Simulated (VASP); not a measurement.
# Mg13Cu3 (Cm) in VASP: single point with PBE

Aim: the single point of Mg13Cu3 with PBE.

Everything below comes from runs of VASP 6.6.1. Logs are shortened: lines on timing, memory, paths and dates and some standing lists are left out, and cuts for length are marked.

**1. The cell of the first run**

The structure is monoclinic, space group Cm (No. 8). Conventional cell: a = 10.321 Å, b = 9.586 Å, c = 6.464 Å, α = 90.00°, β = 90.29°, γ = 90.00°. Within 3.8 Å of Mg (site symmetry 1) lie 2 Cu at 2.89 to 2.99 Å and 10 Mg at 2.90 to 3.46 Å. Within 3.7 Å of Mg (site symmetry 1) lie 3 Cu at 2.82 to 3.04 Å and 9 Mg at 2.89 to 3.46 Å. Within 3.7 Å of Mg (site symmetry m) lie 2 Cu at 2.84 to 3.11 Å and 10 Mg at 3.03 to 3.42 Å. Mg (site symmetry m) has 8 Mg at 2.85 to 3.38 Å and 4 Cu at 2.86 to 3.58 Å within 3.8 Å. Mg (site symmetry 1) has 1 Cu at 2.89 Å and 12 Mg at 2.97 to 3.82 Å within 3.9 Å. Mg (site symmetry m) has 2 Cu at 2.92 to 3.06 Å and 12 Mg at 2.98 to 3.96 Å within 4.0 Å. Within 3.8 Å of Mg (site symmetry 1) lie 9 Mg at 2.85 to 3.36 Å and 3 Cu at 2.85 to 3.02 Å. Mg (site symmetry m) has 3 Cu at 2.81 to 3.65 Å and 9 Mg at 2.97 to 3.42 Å within 3.7 Å.

**2. Single point, PBE**

Contents of INCAR:

```
SYSTEM = Mg13Cu3
  PREC = Accurate
  ENCUT = 520
  EDIFF = 1E-6
  ISMEAR = 0
  SIGMA = 0.1
  LREAL = Auto
  LASPH = .TRUE.
  NELM = 60
  ALGO = Fast
  ISIF = 2
  LWAVE = .FALSE.
  LCHARG = .FALSE.
  GGA = PE
  NBANDS = 44
```

Contents of KPOINTS:

```
Automatic mesh
0
G
  5 5 5
  0 0 0
```

Contents of POSCAR:

```
Mg13Cu3
1.0
    6.4642060000      0.0114040000      0.0113930000
    0.0133120000      7.0380560000      0.2600780000
    0.0133050000      0.2600770000      7.0380580000
Mg Cu
13 3
Direct
    0.9907025661      0.9605026330      0.9842510631
    0.5235238842      0.9784778328      0.9395795274
    0.9863563139      0.5287213634      0.0285618661
    0.9555576204      0.0408036757      0.5406439592
    0.2529238397      0.2134174406      0.2382080504
    0.5122856789      0.5272354672      0.0270764559
    0.7339035542      0.1919577397      0.2146249199
    0.9907020972      0.4844118057      0.4603420997
    0.3013581679      0.7942279411      0.2940686793
    0.2416273920      0.2734201824      0.7732606635
    0.5235246335      0.4397395289      0.4783183596
    0.2529238595      0.7383679992      0.7132577220
    0.7339038414      0.7147853246      0.6917974035
    0.5088093425      0.0395613299      0.5394013439
    0.7363400855      0.7873012801      0.2871411406
    0.7655471371      0.2917695135      0.7916100493
```

Potentials or basis: VASP PAW PBE potentials, release 64 (Mg, Cu).

On the command line:

```
cat potpaw_PBE.64/Mg/POTCAR potpaw_PBE.64/Cu/POTCAR > POTCAR
mpirun -np 1 vasp_std > vasp.out
```

OUTCAR:

```text
SYSTEM = Mg13Cu3
   PREC = Accurate
   ENCUT = 520
   EDIFF = 1E-6
   ISMEAR = 0
   LREAL = Auto
   LASPH = .TRUE.
   NELM = 60
   ISIF = 2
   GGA = PE

 ion  position               nearest neighbor table
   1  0.991  0.961  0.984-  15 2.89   7 2.90  16 2.99   3 3.03  10 3.04   2 3.04  12 3.06   5 3.12
                             9 3.13   4 3.14  13 3.25   2 3.46
   2  0.524  0.978  0.940-  14 2.82  16 2.84   7 2.89  10 2.94  13 2.96  12 2.98  15 3.04   1 3.04
                             9 3.08   6 3.19   5 3.27   1 3.46
   3  0.986  0.529  0.029-  16 2.84   8 3.03   1 3.03   6 3.06   7 3.09  13 3.09   5 3.10  12 3.10
                            10 3.10  15 3.11   6 3.40   9 3.42
   4  0.956  0.041  0.541-  13 2.85   7 2.85  16 2.86  14 2.89  15 2.98  10 3.04  12 3.05   5 3.05
                             1 3.14   8 3.14   9 3.38
   5  0.253  0.213  0.238-  14 2.89   9 2.97  11 2.98   4 3.05   8 3.06   6 3.07   3 3.10   7 3.12
                             1 3.12   2 3.27  10 3.27   7 3.36
   6  0.512  0.527  0.027-  16 2.92   7 2.98  13 2.98  15 3.06   3 3.06   9 3.07   5 3.07  12 3.07
                            10 3.16  11 3.19   2 3.19   3 3.40
   7  0.734  0.192  0.215-   4 2.85  14 2.85  15 2.86   2 2.89   1 2.90  11 2.96   6 2.98  16 3.02
                             3 3.09   5 3.12   8 3.25   5 3.36
   8  0.991  0.484  0.460-  15 2.89  13 2.90  16 2.99   3 3.03  10 3.04  11 3.04   5 3.06  12 3.12
                             9 3.13   4 3.14   7 3.25  11 3.46
   9  0.301  0.794  0.294-  15 2.81  14 2.87  12 2.97   5 2.97   6 3.07  11 3.08   2 3.08   8 3.13
                             1 3.13   4 3.38   3 3.42
  10  0.242  0.273  0.773-   2 2.94  11 2.94  14 2.96   1 3.04   8 3.04   4 3.04  16 3.08   3 3.10
                             6 3.16   5 3.27  12 3.27
  11  0.524  0.440  0.478-  14 2.82  16 2.84  13 2.89  10 2.94   7 2.96   5 2.98  15 3.04   8 3.04
                             9 3.08   6 3.19  12 3.27   8 3.46
  12  0.253  0.738  0.713-  14 2.89   9 2.97   2 2.98   4 3.05   1 3.06   6 3.07   3 3.10  13 3.12
                             8 3.12  11 3.27  10 3.27  13 3.36
  13  0.734  0.715  0.692-   4 2.85  14 2.85  15 2.86  11 2.89   8 2.90   2 2.96   6 2.98  16 3.02
                             3 3.09  12 3.12   1 3.25  12 3.36
  14  0.509  0.040  0.539-  11 2.82   2 2.82  13 2.85   7 2.85   9 2.87   4 2.89   5 2.89  12 2.89
                            10 2.96
  15  0.736  0.787  0.287-   9 2.81  13 2.86   7 2.86   8 2.89   1 2.89   4 2.98   2 3.04  11 3.04
                             6 3.06   3 3.11
  16  0.766  0.292  0.792-   3 2.84  11 2.84   2 2.84   4 2.86   6 2.92   1 2.99   8 2.99   7 3.02
                            13 3.02  10 3.08

  LATTYP: Found a base centered monoclinic cell.
 ALAT       =    10.3211551110
 B/A-ratio  =     0.9287245886
 C/A-ratio  =     0.6263083957
 COS(beta)  =    -0.0050725729

  Lattice vectors:

 A1 = (  -0.0133120000,  -7.0380560000,  -0.2600780000)
 A2 = (  -0.0133050000,  -0.2600770000,  -7.0380580000)
 A3 = (   6.4642060000,   0.0114040000,   0.0113930000)

Analysis of symmetry for initial positions (statically):
=====================================================================
 Subroutine PRICEL returns:
 Original cell was already a primitive cell.

 Routine SETGRP: Setting up the symmetry group for a
 base centered monoclinic supercell.

 Subroutine GETGRP returns: Found  2 space group operations
 (whereof  1 operations were pure point group operations)
 out of a pool of  4 trial point group operations.

The static configuration has the point symmetry C_1 .
 The point group associated with its full space group is C_1h.

Analysis of symmetry for dynamics (positions and initial velocities):
=====================================================================
 Subroutine PRICEL returns:
 Original cell was already a primitive cell.

 Routine SETGRP: Setting up the symmetry group for a
 base centered monoclinic supercell.

 Subroutine GETGRP returns: Found  2 space group operations
 (whereof  1 operations were pure point group operations)
 out of a pool of  4 trial point group operations.

The dynamic configuration has the point symmetry C_1 .
 The point group associated with its full space group is C_1h.

 Subroutine INISYM returns: Found  2 space group operations
 (whereof  1 operations are pure point group operations),
 and found     1 'primitive' translations

----------------------------------------------------------------------------------------

                                     Primitive cell

  volume of cell :     319.7603

  direct lattice vectors                    reciprocal lattice vectors
     6.464206000  0.011404000  0.011393000     0.154699035 -0.000282181 -0.000282021
[... 56 lines left out ...]
    -0.000048298 -0.001051441  0.028455875    -0.000000000 -0.000000000  0.200000000

  Length of vectors
     0.030939910  0.028475343  0.028475335

  Shift w.r.t. Gamma in fractional coordinates (k-lattice)
     0.000000000  0.000000000  0.000000000

 Subroutine IBZKPT returns following result:
 ===========================================

 Found     39 irreducible k-points:

 Following reciprocal coordinates:
            Coordinates               Weight
  0.000000  0.000000  0.000000      1.000000
  0.200000 -0.000000 -0.000000      2.000000
  0.400000 -0.000000 -0.000000      2.000000
 -0.000000  0.200000 -0.000000      4.000000
  0.200000  0.200000 -0.000000      4.000000
  0.400000  0.200000 -0.000000      4.000000
[... 16 lines left out ...]
 -0.200000  0.400000  0.200000      4.000000
 -0.000000 -0.400000  0.200000      4.000000
 [... further k-points ...]
   k-points           NKPTS =     39   k-points in BZ     NKDIM =     39   number of bands    NBANDS=     44
   number of dos      NEDOS =    301   number of ions     NIONS =     16
   total plane-waves  NPLWV = 139968
   dimension x,y,z NGX =    48 NGY =   54 NGZ =   54
   dimension x,y,z NGXF=    96 NGYF=  108 NGZF=  108
   ions per type =              13   3
   NGX,Y,Z   is equivalent  to a cutoff of  12.34, 12.75, 12.75 a.u.
   NGXF,Y,Z  is equivalent  to a cutoff of  24.69, 25.49, 25.49 a.u.
 SYSTEM =  Mg13Cu3
   PREC   = accura    normal or accurate (medium, high low for compatibility)
   ISTART =      0    job   : 0-new  1-cont  2-samecut
   ICHARG =      2    charge: 1-file 2-atom 10-const
   ISPIN  =      1    spin polarized calculation?
   LNONCOLLINEAR =      F non collinear calculations
   LSORBIT =      F    spin-orbit coupling
   LASPH  =      T    aspherical Exc in radial PAW
   ENCUT  =  520.0 eV  38.22 Ry    6.18 a.u.  12.02 13.10 13.10*2*pi/ulx,y,z
   NELM   =     60;   NELMIN=  2; NELMDL= -5     # of ELM steps
   EDIFF  = 0.1E-05   stopping-criterion for ELM
   LREAL  =      T    real-space projection
   EDIFFG = 0.1E-04   stopping-criterion for IOM
   NSW    =      0    number of steps for IOM
   IBRION =     -1    ionic relax: 0-MD 1-quasi-New 2-CG
   NFREE  =      0    steps in history (QN), initial steepest desc. (CG)
   ISIF   =      2    stress and relaxation
   ISYM   =      2    0-nonsym 1-usesym 2-fastsym
   POTIM  = 0.5000    time-step for ionic-motion
   TEBEG  =    0.0;   TEEND  =   0.0 temperature during run
   PSTRESS=    0.0 pullay stress
   NELECT =      59.0000    total number of electrons
   NUPDOWN=      -1.0000    fix difference up-down
   EMIN   =  10.00;   EMAX   =-10.00  energy-range for DOS
   EFERMI =   0.00;   METHOD = LEGACY
   ISMEAR =     0;   SIGMA  =   0.10  broadening in eV -4-tet -1-fermi 0-gaus
   EFERMI_NEDOS =   21; number of points for ismear=-14 and -15
   IALGO  =     68    algorithm
   IMIX   =      4    mixing-type and parameters
     AMIX     =   0.40;   BMIX     =  1.00
     AMIX_MAG =   1.60;   BMIX_MAG =  1.00
  volume/ion in A,a.u.               =      19.99       134.87
  Fermi-wavevector in a.u.,A,eV,Ry     =   0.932003  1.761230 11.818424  0.868630
  Thomas-Fermi vector in A             =   2.058555
   LORBIT       =      0    0 simple, 1 ext, 2 COOP (PROOUT), +10 PAW based schemes
   GGA     = PE    functional components
   LHFCALC =     F    Hartree Fock is set to
   AEXX    =    0.0000 exact exchange contribution
   IVDW    =     0    specifies the selected vdW correction
   LEPSILON=     F    determine dielectric tensor
   LRPA    =     F    only Hartree local field effects (RPA)
 non-spin polarized calculation
 RMM-DIIS sequential band-by-band and
 Gauss-broadening in eV      SIGMA  =   0.10
  energy-cutoff  :      520.00
  volume of cell :      319.76
 maximum number of plane-waves:      8636
   NGX = 25   NGY = 27   NGZ = 27

 number of electron      59.0000003 magnetization

 Free energy of the ion-electron system (eV)
  ---------------------------------------------------
  ext. energy  EPLUGINS =         0.00000000
  ---------------------------------------------------
  free energy    TOTEN  =       -30.46913754 eV

  energy without entropy =      -30.44505408  energy(sigma->0) =      -30.45709581

 E-fermi :   3.3294     XC(G=0):  -9.1154

 val. band max:        3.3260772909   @ k =   0.0000   0.4000   0.0000
 cond. band min:       3.3451179547   @ k =  -0.4000  -0.4000   0.2000
 fundamental gap:      0.0190406638
 Fermi energy:         3.3293941355

 k-point     1 :       0.0000    0.0000    0.0000
  band No.  band energies     occupation
      1      -4.0286      2.00000
      2      -1.1317      2.00000
      3      -1.1060      2.00000
      4      -1.0216      2.00000
      5      -1.0022      2.00000
      6      -0.6634      2.00000
[... 1045 lines left out ...]
     40       6.1967      0.00000
     41       6.5688      0.00000

 [... further k-points ...]

 [bands above 41 left out]

------------------------ aborting loop because EDIFF is reached ----------------------------------------

  FORCE on cell =-STRESS in cart. coord.  units (eV):
  Direction    XX          YY          ZZ          XY          YZ          ZX
  --------------------------------------------------------------------------------------
  -------------------------------------------------------------------------------------
  Total       -2.5212166      1.2990585      1.2990595      0.0007887      1.0582070      0.0007927
  in kB      -12.6327014      6.5090078      6.5090129      0.0039518      5.3022072      0.0039718
  external PRESSURE =       0.1284398 kB  Pullay stress =       0.0000000 kB

 VOLUME and BASIS-vectors are now :
 -----------------------------------------------------------------------------
  energy-cutoff  :      520.00
  volume of cell :      319.76
      direct lattice vectors                 reciprocal lattice vectors
     6.464206000  0.011404000  0.011393000     0.154699035 -0.000282181 -0.000282021
     0.013312000  7.038056000  0.260078000    -0.000241740  0.142279416 -0.005257187
     0.013305000  0.260077000  7.038058000    -0.000241489 -0.005257207  0.142279375

 POSITION                                       TOTAL-FORCE (eV/Angst)
 -----------------------------------------------------------------------------------
      6.42999      7.02735      7.18831         0.006689     -0.016380      0.016458
      3.40969      7.13692      6.87326         0.004494     -0.011637      0.026364
      6.38343      3.73985      0.34977        -0.000397      0.010223      0.010223
      6.18466      0.43868      3.82658         0.001286      0.007008      0.007008
      1.64096      1.56688      1.73491         0.005065      0.003783     -0.019526
      3.31890      3.72360      0.33352         0.000947      0.020095      0.020095
[... 8 lines left out ...]
      4.77415      5.62415      2.23406         0.015053     -0.014309     -0.014309
      4.96307      2.26810      5.65600        -0.013457      0.020297      0.020297
 -----------------------------------------------------------------------------------
    total drift:                                0.003195      0.002790      0.003760

  FREE ENERGIE OF THE ION-ELECTRON SYSTEM (eV)
  ---------------------------------------------------
  free  energy   TOTEN  =       -30.4691375373 eV

  energy  without entropy=      -30.4450540761  energy(sigma->0) =      -30.45709581
```

Run time: 12 min. Hardware: 1 thread of Intel Xeon Platinum 8488C (Sapphire Rapids), shared host; peak memory 0.55 GiB.

Results:

| Quantity | Value |
| --- | --- |
| Free energy | -30.4691 eV |
| Pressure | 0.0 GPa |
| Largest force | 0.032 eV/Å |
| Band gap on the k mesh | zero (an odd number of electrons rules out a gap without spin polarisation) |

Forces in eV/Å, atoms in the order of the input:
```
Mg   0.007 -0.016  0.016
Mg   0.004 -0.012  0.026
Mg   0.000  0.010  0.010
Mg   0.001  0.007  0.007
Mg   0.005  0.004 -0.020
Mg   0.001  0.020  0.020
Mg  -0.010 -0.010 -0.023
Mg   0.007  0.016 -0.016
Mg  -0.019 -0.015 -0.015
Mg   0.004  0.004  0.004
Mg   0.004  0.026 -0.012
Mg   0.005 -0.020  0.004
Mg  -0.010 -0.023 -0.010
Cu  -0.002  0.001  0.001
Cu   0.015 -0.014 -0.014
Cu  -0.013  0.020  0.020
```
